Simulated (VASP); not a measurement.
# SiNi (P1) in VASP: single point with PBEsol

Aim: the single point of SiNi with PBEsol.

Everything below comes from runs of VASP 6.6.1. Logs are shortened: lines on timing, memory, paths and dates and some standing lists are left out, and cuts for length are marked.

### 1 The cell of the first run

The typed cell holds 16 atoms: a = 4.468 Å, b = 4.468 Å, c = 9.181 Å, α = 99.33°, β = 80.67°, γ = 90.00°.

### 2 Single point, PBEsol (the part above a cut slid along it)

INCAR

```
SYSTEM = SiNi
  PREC = Accurate
  ENCUT = 600
  EDIFF = 1E-6
  ISMEAR = 0
  SIGMA = 0.15
  LREAL = .FALSE.
  LASPH = .TRUE.
  NELM = 120
  ALGO = Normal
  ISIF = 2
  LWAVE = .FALSE.
  LCHARG = .FALSE.
  GGA = PS
  NBANDS = 70
  GGA_COMPAT = .FALSE.
  KPAR = 4
```

KPOINTS

```
Automatic mesh
0
G
  9 9 5
  0 0 0
```

POSCAR

```
SiNi
1.0
    0.0000000000     -4.4679769961      0.0000000000
    0.0000000000      0.0000000000     -4.4679769961
    8.9359539923     -1.4891767328      1.4891767328
Si Ni
8 8
Direct
    0.0957971576      0.2112737850      0.1732322644
   -0.0708528424      0.3779237850      0.6732322644
    0.8208778424      0.6791221576      0.0767677356
    0.6542278424      0.8457721576      0.5767677356
    0.0387512150      1.1541778424      0.9232322644
    0.2054012150      0.9875278424      0.4232322644
    0.3779737850      0.6220262150      0.8267677356
    0.5446237850      0.4553762150      0.3267677356
    0.5762052464      1.1258137762      0.8244952443
    0.7428552464      0.9591637762      0.3244952443
   -0.1594802464      0.6594802464      0.9255047557
    0.0071697536      0.4928302464      0.4255047557
    0.6241612238      0.1738197536      0.0744952443
    0.4575112238      0.3404697536      0.5744952443
    0.2925137762      0.7074862238      0.1755047557
    0.1258637762      0.8741362238      0.6755047557
```

Potentials or basis: VASP PAW PBE potentials, release 64 (Si, Ni).

Run with:

```bash
$ cat potpaw_PBE.64/Si/POTCAR potpaw_PBE.64/Ni/POTCAR > POTCAR
$ mpirun -np 4 vasp_std > vasp.out
```

OUTCAR:

```text
SYSTEM = SiNi
   PREC = Accurate
   ENCUT = 600
   EDIFF = 1E-6
   ISMEAR = 0
   LREAL = .FALSE.
   LASPH = .TRUE.
   NELM = 120
   ISIF = 2
   GGA = PS

 ion  position               nearest neighbor table
   1  0.096  0.211  0.173-   5 2.32  10 2.34  15 2.38  13 2.38  15 2.42  12 2.42  13 2.42   8 2.76
                             8 2.76   6 2.76   3 2.76   3 2.76
   2  0.929  0.378  0.673-   9 2.34  12 2.38  16 2.38  14 2.38  16 2.42  11 2.42  14 2.42   7 2.76
                             7 2.76   5 2.76   6 2.76   4 2.76   4 2.76
   3  0.821  0.679  0.077-  11 1.37  13 2.38  10 2.38  15 2.38  13 2.42  15 2.42   5 2.63   8 2.76
                             1 2.76   1 2.76   5 2.82   7 3.08
   4  0.654  0.846  0.577-  12 2.34  14 2.38   9 2.38  16 2.38  10 2.42  14 2.42  16 2.42   6 2.76
                             6 2.76   7 2.76   8 2.76   2 2.76   2 2.76
   5  0.039  0.154  0.923-  13 2.12   1 2.32  11 2.38  16 2.38   9 2.38  11 2.42   9 2.42   3 2.63
                             7 2.76   2 2.76   7 2.76   3 2.82
   6  0.205  0.988  0.423-  14 2.34  12 2.38  15 2.38  10 2.38  16 2.42  12 2.42  10 2.42   4 2.76
                             4 2.76   8 2.76   1 2.76   2 2.76   8 2.76
   7  0.378  0.622  0.827-  16 2.34   9 2.38  11 2.38   9 2.42  14 2.42  11 2.42   2 2.76   2 2.76
                             5 2.76   4 2.76   5 2.76   3 3.08
   8  0.545  0.455  0.327-  15 2.34  14 2.38  10 2.38  12 2.38  10 2.42  13 2.42  12 2.42   1 2.76
                             1 2.76   6 2.76   3 2.76   4 2.76   6 2.76
   9  0.576  0.126  0.824-  13 2.32   2 2.34   4 2.38   7 2.38   5 2.38   7 2.42   5 2.42  16 2.75
                            16 2.75  11 2.75  14 2.75  11 2.75
  10  0.743  0.959  0.324-   1 2.34   3 2.38   8 2.38   6 2.38   8 2.42   4 2.42   6 2.42  15 2.75
                            15 2.75  12 2.75  13 2.75  14 2.75  12 2.75
  11  0.841  0.659  0.926-   3 1.37   5 2.38   7 2.38   2 2.42   5 2.42   7 2.42  13 2.58   9 2.75
                            16 2.75   9 2.75  13 2.84  15 3.05
  12  0.007  0.493  0.426-   4 2.34   6 2.38   2 2.38   8 2.38   1 2.42   6 2.42   8 2.42  14 2.75
                            14 2.75  10 2.75  15 2.75  16 2.75  10 2.75
  13  0.624  0.174  0.074-   5 2.12   9 2.32   3 2.38   1 2.38   8 2.42   3 2.42   1 2.42  11 2.58
                            10 2.75  15 2.75  15 2.75  11 2.84
  14  0.458  0.340  0.574-   6 2.34   4 2.38   8 2.38   2 2.38   7 2.42   4 2.42   2 2.42  12 2.75
                            12 2.75   9 2.75  10 2.75  16 2.75  16 2.75
  15  0.293  0.707  0.176-   8 2.34   6 2.38   1 2.38   3 2.38   1 2.42   3 2.42  10 2.75  10 2.75
                            12 2.75  13 2.75  13 2.75  11 3.05
  16  0.126  0.874  0.676-   7 2.34   5 2.38   2 2.38   4 2.38   2 2.42   6 2.42   4 2.42   9 2.75
                             9 2.75  11 2.75  12 2.75  14 2.75  14 2.75

 -----------------------------------------------------------------------------
|                                                                             |
|           W    W    AA    RRRRR   N    N  II  N    N   GGGG   !!!           |
|           W    W   A  A   R    R  NN   N  II  NN   N  G    G  !!!           |
|           W    W  A    A  R    R  N N  N  II  N N  N  G       !!!           |
|           W WW W  AAAAAA  RRRRR   N  N N  II  N  N N  G  GGG   !            |
|           WW  WW  A    A  R   R   N   NN  II  N   NN  G    G                |
|           W    W  A    A  R    R  N    N  II  N    N   GGGG   !!!           |
|                                                                             |
|     The distance between some ions is very small. Please check the          |
|     nearest-neighbor list in the OUTCAR file.                               |
|     I HOPE YOU KNOW WHAT YOU ARE DOING!                                     |
|                                                                             |
 -----------------------------------------------------------------------------

  LATTYP: Found a base centered monoclinic cell.
 ALAT       =     6.3186736643
 B/A-ratio  =     1.0000000000
 C/A-ratio  =     1.4529586677
 COS(beta)  =    -0.2293939996

  Lattice vectors:

 A1 = (   0.0000000000,   0.0000000000,  -4.4679769961)
 A2 = (   0.0000000000,   4.4679769961,   0.0000000000)
 A3 = (   8.9359539923,  -1.4891767328,   1.4891767328)

Analysis of symmetry for initial positions (statically):
=====================================================================
 Subroutine PRICEL returns:
 Original cell was already a primitive cell.

 Routine SETGRP: Setting up the symmetry group for a
 base centered monoclinic supercell.

 Subroutine GETGRP returns: Found  1 space group operations
 (whereof  1 operations were pure point group operations)
 out of a pool of  4 trial point group operations.

The static configuration has the point symmetry C_1 .

Analysis of symmetry for dynamics (positions and initial velocities):
=====================================================================
 Subroutine PRICEL returns:
 Original cell was already a primitive cell.

 Routine SETGRP: Setting up the symmetry group for a
 base centered monoclinic supercell.

[... 84 lines left out ...]

 Found    203 irreducible k-points:

 Following reciprocal coordinates:
            Coordinates               Weight
  0.000000  0.000000  0.000000      1.000000
  0.111111  0.000000  0.000000      2.000000
  0.000000  0.111111 -0.000000      2.000000
  0.222222  0.000000  0.000000      2.000000
  0.000000  0.222222  0.000000      2.000000
  0.333333  0.000000  0.000000      2.000000
[... 16 lines left out ...]
 -0.111111  0.111111 -0.000000      2.000000
  0.222222  0.222222  0.000000      2.000000
 [... further k-points ...]
   k-points           NKPTS =    203   k-points in BZ     NKDIM =    203   number of bands    NBANDS=     70
   number of dos      NEDOS =    301   number of ions     NIONS =     16
   total plane-waves  NPLWV = 103680
   dimension x,y,z NGX =    36 NGY =   36 NGZ =   80
   dimension x,y,z NGXF=    72 NGYF=   72 NGZF=  160
   ions per type =               8   8
   NGX,Y,Z   is equivalent  to a cutoff of  13.39, 13.39, 14.49 a.u.
   NGXF,Y,Z  is equivalent  to a cutoff of  26.79, 26.79, 28.97 a.u.
 SYSTEM =  SiNi
   PREC   = accura    normal or accurate (medium, high low for compatibility)
   ISTART =      0    job   : 0-new  1-cont  2-samecut
   ICHARG =      2    charge: 1-file 2-atom 10-const
   ISPIN  =      1    spin polarized calculation?
   LNONCOLLINEAR =      F non collinear calculations
   LSORBIT =      F    spin-orbit coupling
   LASPH  =      T    aspherical Exc in radial PAW
   ENCUT  =  600.0 eV  44.10 Ry    6.64 a.u.   8.92  8.92 18.34*2*pi/ulx,y,z
   NELM   =    120;   NELMIN=  2; NELMDL= -5     # of ELM steps
   EDIFF  = 0.1E-05   stopping-criterion for ELM
   LREAL  =      F    real-space projection
   EDIFFG = 0.1E-04   stopping-criterion for IOM
   NSW    =      0    number of steps for IOM
   IBRION =     -1    ionic relax: 0-MD 1-quasi-New 2-CG
   NFREE  =      0    steps in history (QN), initial steepest desc. (CG)
   ISIF   =      2    stress and relaxation
   ISYM   =      2    0-nonsym 1-usesym 2-fastsym
   POTIM  = 0.5000    time-step for ionic-motion
   TEBEG  =    0.0;   TEEND  =   0.0 temperature during run
   PSTRESS=    0.0 pullay stress
   NELECT =     112.0000    total number of electrons
   NUPDOWN=      -1.0000    fix difference up-down
   EMIN   =  10.00;   EMAX   =-10.00  energy-range for DOS
   EFERMI =   0.00;   METHOD = LEGACY
   ISMEAR =     0;   SIGMA  =   0.15  broadening in eV -4-tet -1-fermi 0-gaus
   EFERMI_NEDOS =   21; number of points for ismear=-14 and -15
   IALGO  =     38    algorithm
   IMIX   =      4    mixing-type and parameters
     AMIX     =   0.40;   BMIX     =  1.00
     AMIX_MAG =   1.60;   BMIX_MAG =  1.00
  volume/ion in A,a.u.               =      11.15        75.24
  Fermi-wavevector in a.u.,A,eV,Ry     =   1.401823  2.649062 26.736922  1.965108
  Thomas-Fermi vector in A             =   2.524646
   LORBIT       =      0    0 simple, 1 ext, 2 COOP (PROOUT), +10 PAW based schemes
   GGA     = PS    functional components
   LHFCALC =     F    Hartree Fock is set to
   AEXX    =    0.0000 exact exchange contribution
   IVDW    =     0    specifies the selected vdW correction
   LEPSILON=     F    determine dielectric tensor
   LRPA    =     F    only Hartree local field effects (RPA)
 non-spin polarized calculation
 Gauss-broadening in eV      SIGMA  =   0.15
  energy-cutoff  :      600.00
  volume of cell :      178.39
 maximum number of plane-waves:      6008
   NGX = 17   NGY = 17   NGZ = 37

 number of electron     111.9999998 magnetization

 Free energy of the ion-electron system (eV)
  ---------------------------------------------------
  ext. energy  EPLUGINS =         0.00000000
  ---------------------------------------------------
  free energy    TOTEN  =       -90.05747069 eV

  energy without entropy =      -89.99182514  energy(sigma->0) =      -90.02464792

 E-fermi :  11.9403     XC(G=0): -12.7441

 val. band max:       11.9395591835   @ k =   0.3333  -0.4444   0.0000
 cond. band min:      11.9418098873   @ k =  -0.2222   0.1111   0.2000
 fundamental gap:      0.0022507038
 Fermi energy:        11.9403342435

 k-point     1 :       0.0000    0.0000    0.0000
  band No.  band energies     occupation
      1      -2.2758      2.00000
      2      -0.5660      2.00000
      3      -0.4670      2.00000
      4       3.1753      2.00000
      5       3.2689      2.00000
      6       3.4986      2.00000
[... 1693 lines left out ...]
     67      15.2329      0.00000
     68      15.4218      0.00000

 [... further k-points ...]

 [bands above 68 left out]

------------------------ aborting loop because EDIFF is reached ----------------------------------------

  FORCE on cell =-STRESS in cart. coord.  units (eV):
  Direction    XX          YY          ZZ          XY          YZ          ZX
  --------------------------------------------------------------------------------------
  -------------------------------------------------------------------------------------
  Total       71.9527033      0.2991598      0.1856072     -8.3926323     -1.1192800      5.2811559
  in kB      646.2416081      2.6868973      1.6670270    -75.3782411    -10.0527889     47.4325842
  external PRESSURE =     216.8651775 kB  Pullay stress =       0.0000000 kB

 VOLUME and BASIS-vectors are now :
 -----------------------------------------------------------------------------
  energy-cutoff  :      600.00
  volume of cell :      178.39
      direct lattice vectors                 reciprocal lattice vectors
     0.000000000 -4.467976996  0.000000000    -0.037298760 -0.223814939  0.000000000
     0.000000000  0.000000000 -4.467976996     0.037298760  0.000000000 -0.223814939
     8.935953992 -1.489176733  1.489176733     0.111907470  0.000000000  0.000000000

 POSITION                                       TOTAL-FORCE (eV/Angst)
 -----------------------------------------------------------------------------------
      1.54800     -0.68599     -0.68599         0.593802     -0.715230     -0.013076
      6.01597     -5.15397     -0.68599        -0.630297     -0.002534      0.304172
      0.68599     -3.78198     -2.91998        43.977609     -4.798706      4.437517
      5.15397     -3.78198     -2.91998         0.205709     -0.024230     -0.005794
      8.24996     -1.54800      0.68599        -2.133813     -1.728289     -0.422571
      3.78198     -1.54800     -3.78198        -0.182855      0.021851      0.042628
[... 8 lines left out ...]
      1.56830     -1.56830     -2.89967         1.205667     -0.197145     -0.159519
      6.03628     -1.56830     -2.89967        -0.412228      0.018427      0.001801
 -----------------------------------------------------------------------------------
    total drift:                               -0.001535      0.000027     -0.000293

  FREE ENERGIE OF THE ION-ELECTRON SYSTEM (eV)
  ---------------------------------------------------
  free  energy   TOTEN  =       -90.0574706908 eV

  energy  without entropy=      -89.9918251408  energy(sigma->0) =      -90.02464792
```

It took 38 min on 4 MPI ranks of Oxide Virtual Turin-like, shared host; peak memory 1.9 GiB.

What came out:

| Item | Value |
| --- | --- |
| Free energy | -90.0575 eV |
| Pressure | 21.7 GPa |
| Largest force | 44.461 eV/Å |
| Band gap on the k mesh | zero (bands 56 and 57 overlap by 0.52 eV) |

Forces in eV/Å, atoms in the order of the input:
```
Si    0.594  -0.715  -0.013
Si   -0.630  -0.003   0.304
Si   43.978  -4.799   4.438
Si    0.206  -0.024  -0.006
Si   -2.134  -1.728  -0.423
Si   -0.183   0.022   0.043
Si    0.468   0.373   0.260
Si   -0.256   0.073  -0.023
Ni   -1.626   0.645  -0.148
Ni    0.354   0.045  -0.032
Ni  -43.888   5.147  -4.424
Ni    0.126   0.044   0.017
Ni    2.525   1.112   0.112
Ni   -0.328  -0.013   0.053
Ni    1.206  -0.197  -0.160
Ni   -0.412   0.018   0.002
```

Caveat: the cell differs from its parent crystal (the part above a cut slid along it); atoms lie so close that the PAW spheres overlap strongly, which falsifies energies and pressures; the stress differs along the axes, from 0 to 65 GPa; the PAW data sets were made with another functional, which shifts forces and pressure a little.
